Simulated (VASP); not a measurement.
# GaSb in VASP: further runs, part 2 of 2

VASP 6.6.1. Earlier steps stand in the parts before.

**4. Single point, PBE+D3(BJ) (layers slid over each other)**

INCAR reads:

```
PREC = Accurate
ENCUT = 400
EDIFF = 1E-6
ISMEAR = 0
SIGMA = 0.05
LREAL = False
LASPH = True
NELM = 120
ALGO = Normal
ISIF = 2
LWAVE = False
LCHARG = False
LDIPOL = True
IDIPOL = 3
DIPOL = 0.5 0.5 0.415
GGA = PE
IVDW = 12
NBANDS = 26
GGA_COMPAT = False
NELMDL = -8
```

KPOINTS reads:

```
Automatic mesh
0
Gamma
  6 6 1
```

POSCAR reads:

```
GaSb
1.0
    4.3491655207      0.0000000000      0.0000000000
   -2.1745827604      3.7664878262      0.0000000000
    0.0000000000      0.0000000000     18.9102906451
Ga Sb
2 2
Direct
    0.3333333333      0.6666666667      0.2752546442
    1.5555555556     -0.5555555556      0.5928142965
    0.6666666667      0.3333333333      0.2379656709
    1.2222222222     -0.2222222222      0.5555253232
```

The run is started by

```
> cat potpaw_PBE.64/Ga_d/POTCAR potpaw_PBE.64/Sb/POTCAR > POTCAR
> mpirun -np 1 vasp_std > vasp.out
```

Wall time 2.1 min (1 thread of Intel Xeon (Emerald Rapids), shared host); peak memory 0.32 GiB.

Results (log left out):

```yaml
Free_energy: -13.8067 eV
Largest_force: 0.066 eV/Å
Band_gap_on_the_k_mesh: 0.39 eV
Dispersion_energy_per_atom: -0.160 eV
```

Forces on the atoms (eV/Å):
```
Ga  -0.001  0.000  0.058
Ga  -0.001  0.001  0.006
Sb   0.001  0.000  0.002
Sb   0.002 -0.001 -0.066
```

Levels at points of the mesh, in eV from the valence-band top:
| k point | band 14 | band 15 | band 16 | band 17 | band 18 | band 19 | band 20 | band 21 | band 22 | band 23 |
| --- | --- | --- | --- | --- | --- | --- | --- | --- | --- | --- |
| (0.00, 0.00, 0.00) | -2.51 | -0.53 | -0.53 | 0.00 | 0.00 | 0.39 | 0.92 | 2.31 | 3.25 | 3.68 |
| (0.50, 0.00, 0.00) | -5.74 | -1.87 | -1.34 | -1.13 | -0.58 | 0.74 | 1.29 | 1.77 | 2.31 | 5.01 |
| (0.50, 0.50, 0.00) | -5.74 | -1.87 | -1.34 | -1.13 | -0.58 | 0.73 | 1.29 | 1.77 | 2.31 | 4.99 |

Caveat: the cell differs from its parent crystal (layers slid over each other); semilocal functionals underestimate gaps, and a narrow one can read as zero; spin-orbit coupling is left out, which moves the levels of the heavy elements.

**5. Single point, PBE+D3(BJ) (layers slid over each other)**

INCAR reads:

```
SYSTEM = GaSb
ALGO = Normal ; DIPOL = 0.5 0.5 0.415
EDIFF = 1E-6 ; ENCUT = 400
GGA = PE ; GGA_COMPAT = .False.
IDIPOL = 3 ; ISIF = 2
ISMEAR = 0 ; IVDW = 12
LASPH = .True. ; LCHARG = .False.
LDIPOL = .True. ; LREAL = .False.
LWAVE = .False. ; NBANDS = 26
NELM = 120 ; NELMDL = -8
PREC = Accurate ; SIGMA = 0.05
```

KPOINTS reads:

```
k-points
0
Gamma
  6 6 1
  0 0 0
```

POSCAR reads:

```
GaSb
1.0
    4.3491655207      0.0000000000      0.0000000000
   -2.1745827604      3.7664878262      0.0000000000
    0.0000000000      0.0000000000     18.9102906451
Ga Sb
2 2
Direct
    0.3333333333      0.6666666667      0.2752546442
    1.4444444444     -0.4444444444      0.5928142965
    0.6666666667      0.3333333333      0.2379656709
    1.1111111111     -0.1111111111      0.5555253232
```

Potentials or basis: VASP PAW PBE potentials, release 64 (Ga_d, Sb).

The run is started by

```
> cat potpaw_PBE.64/Ga_d/POTCAR potpaw_PBE.64/Sb/POTCAR > POTCAR
> mpirun -np 1 vasp_std > vasp.out
```

OUTCAR:

```text
SYSTEM = GaSb
   EDIFF = 1E-6
   ENCUT = 400
   GGA = PE
   ISIF = 2
   ISMEAR = 0
   IVDW = 12
   LASPH = .True.
   LREAL = .False.
   NELM = 120
   NELMDL = -8
   PREC = Accurate
 IVDW          = 12

 ion  position               nearest neighbor table
   1  0.333  0.667  0.275-   3 2.61   3 2.61   3 2.61
   2  0.444  0.556  0.593-   4 2.61   4 2.61   4 2.61
   3  0.667  0.333  0.238-   1 2.61   1 2.61   1 2.61
   4  0.111  0.889  0.556-   2 2.61   2 2.61   2 2.61

  LATTYP: Found a hexagonal cell.
 ALAT       =     4.3491655207
 C/A-ratio  =     4.3480273526

  Lattice vectors:

 A1 = (   4.3491655207,   0.0000000000,   0.0000000000)
 A2 = (  -2.1745827604,   3.7664878262,   0.0000000000)
 A3 = (   0.0000000000,   0.0000000000,  18.9102906451)

Analysis of symmetry for initial positions (statically):
=====================================================================
 Subroutine PRICEL returns:
 Original cell was already a primitive cell.

 Routine SETGRP: Setting up the symmetry group for a
 hexagonal supercell.

 Subroutine GETGRP returns: Found  2 space group operations
[... 163 lines left out ...]
 fundamental gap:      0.4093515188
 Fermi energy:        -1.0461883219

 k-point     1 :       0.0000    0.0000    0.0000
  band No.  band energies     occupation
      1     -16.3450      2.00000
      2     -16.2897      2.00000
      3     -16.2897      2.00000
      4     -16.2248      2.00000
      5     -16.2248      2.00000
      6     -15.8367      2.00000
[... 366 lines left out ...]
     25       4.6631      0.00000
     26       4.9413      0.00000

------------------------ aborting loop because EDIFF is reached ----------------------------------------

 vacuum level on the upper side and lower side of the slab       (xc-potential included)        -0.680         0.271

 Edisp (eV)   -0.63922

 E8    (eV) :    -0.3058

  FORCE on cell =-STRESS in cart. coord.  units (eV):
  Direction    XX          YY          ZZ          XY          YZ          ZX
  --------------------------------------------------------------------------------------
  -------------------------------------------------------------------------------------
  Total      -0.10729    -0.10201    -0.44062     0.00457    -0.00201     0.00347
  in kB      -0.55494    -0.52763    -2.27897     0.02365    -0.01037     0.01796
  external pressure =       -1.12 kB  Pullay stress =        0.00 kB

 VOLUME and BASIS-vectors are now :
 -----------------------------------------------------------------------------
  energy-cutoff  :      400.00
  volume of cell :      309.77
      direct lattice vectors                 reciprocal lattice vectors
     4.349165521  0.000000000  0.000000000     0.229929166  0.132749666  0.000000000
    -2.174582760  3.766487826  0.000000000     0.000000000  0.265499332  0.000000000
     0.000000000  0.000000000 18.910290645     0.000000000  0.000000000  0.052881260

 POSITION                                       TOTAL-FORCE (eV/Angst)
 -----------------------------------------------------------------------------------
     -0.00000      2.51099      5.20515        -0.001655      0.000955      0.055213
      0.72486      2.09249     11.21029         0.001805     -0.001042      0.008076
      2.17458      1.25550      4.50000        -0.000038      0.000022      0.002894
     -1.44972      3.34799     10.50515        -0.000112      0.000065     -0.066183
 -----------------------------------------------------------------------------------
    total drift:                                0.001598     -0.000924      0.000878

  FREE ENERGIE OF THE ION-ELECTRON SYSTEM (eV)
  ---------------------------------------------------
  free  energy   TOTEN  =       -13.8056707474 eV

  energy  without entropy=      -13.8056707473  energy(sigma->0) =      -13.80567075

 vacuum level on the upper side and lower side of the slab         2.689         3.701
```

stdout:

```text
POSCAR found type information on POSCAR GaSb
 POSCAR found :  2 types and       4 ions
 scaLAPACK will be used
 LDA part: xc-table for (Slater+PW92), standard interpolation
 POSCAR, INCAR and KPOINTS ok, starting setup
 FFT: planning ... GRIDC
 FFT: planning ... GRID_SOFT
 FFT: planning ... GRID
 WAVECAR not read
 entering main loop
```

It took 2.5 min on 1 thread of Intel Xeon 8481C, shared host; peak memory 0.32 GiB.

What came out:

* Free energy: -13.8057 eV
* Largest force: 0.066 eV/Å
* Band gap on the k mesh: 0.41 eV
* Dispersion energy per atom: -0.160 eV

Forces on the atoms (eV/Å):
```
Ga  -0.002  0.001  0.055
Ga   0.002 -0.001  0.008
Sb   0.000  0.000  0.003
Sb   0.000  0.000 -0.066
```

Caveat: the cell differs from its parent crystal (layers slid over each other); semilocal functionals underestimate gaps, and a narrow one can read as zero; spin-orbit coupling is left out, which moves the levels of the heavy elements.

**6. Summary**

```csv
cell,gap on the mesh (eV),largest force (eV/Å)
"as given, atomic positions A",0.27,0.17
"as given, atomic positions B",0.30,0.14
"as given, atomic positions C",0.39,0.07
"as given, atomic positions D",0.41,0.07
```

Alike in all rows: task single point; level PBE+D3(BJ); potentials or basis VASP PAW PBE potentials, release 64 (Ga_d, Sb); no spin polarisation; k mesh 6 × 6 × 1; cutoff (eV) 400; smearing gaussian 0.05 eV.

Caveats: semilocal functionals underestimate gaps, and a narrow one can read as zero; spin-orbit coupling is left out, which moves the levels of the heavy elements.

Absolute energies hang on the potentials; compare differences alone.
